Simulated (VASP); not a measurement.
Write the native input for VASP 6.6.1 that does the following.

* Task: single point
* Functional: PBE
* Potentials or basis: VASP PAW PBE potentials, release 64 (Ba_sv)
* Cutoff: 520 eV
* k mesh: 13 × 13 × 13
* Occupations: fermi-dirac, width 0.05 eV
* Spin: no spin polarisation
* Dipole correction: no
* Further INCAR settings: ALGO = Normal; EDIFF = 1e-07; NBANDS = 11

The structure of Ba lies in POSCAR:

```
Ba
1.0
    3.8830355282      0.0000000000      0.0000000000
    0.0000000000      3.8830355282      0.0000000000
    0.0000000000      0.0000000000      3.8830355282
Ba
1
Direct
    0.0000000000      0.0000000000      0.0000000000
```

This isn't the form of Ba at room conditions, which is bcc.

These files were run (other wordings do the same):

INCAR

```
ALGO = Normal
EDIFF = 1E-7
ENCUT = 520
GGA = PE
ISIF = 2
ISMEAR = -1
LASPH = T
LCHARG = T
LELF = T
LREAL = F
LVHAR = T
LWAVE = F
NBANDS = 11
NELM = 100
PREC = Accurate
SIGMA = 0.05
```

KPOINTS

```
k-points
0
Gamma
  13 13 13
```

Potentials or basis: VASP PAW PBE potentials, release 64 (Ba_sv).

Launch:

```sh
$ cat potpaw_PBE.64/Ba_sv/POTCAR > POTCAR
$ mpirun -np 1 vasp_std > vasp.out
```

It gave:

| Property | Result |
| --- | --- |
| Pressure | 0.6 GPa |
| Band gap on the k mesh | zero (bands 5 and 6 overlap by 0.03 eV) |

Caveat: spin-orbit coupling is left out, which moves the levels of the heavy elements.

Wall time 78 s on 1 thread of Intel Xeon 8259CL, with other jobs on the host, peak memory 0.2 GiB.
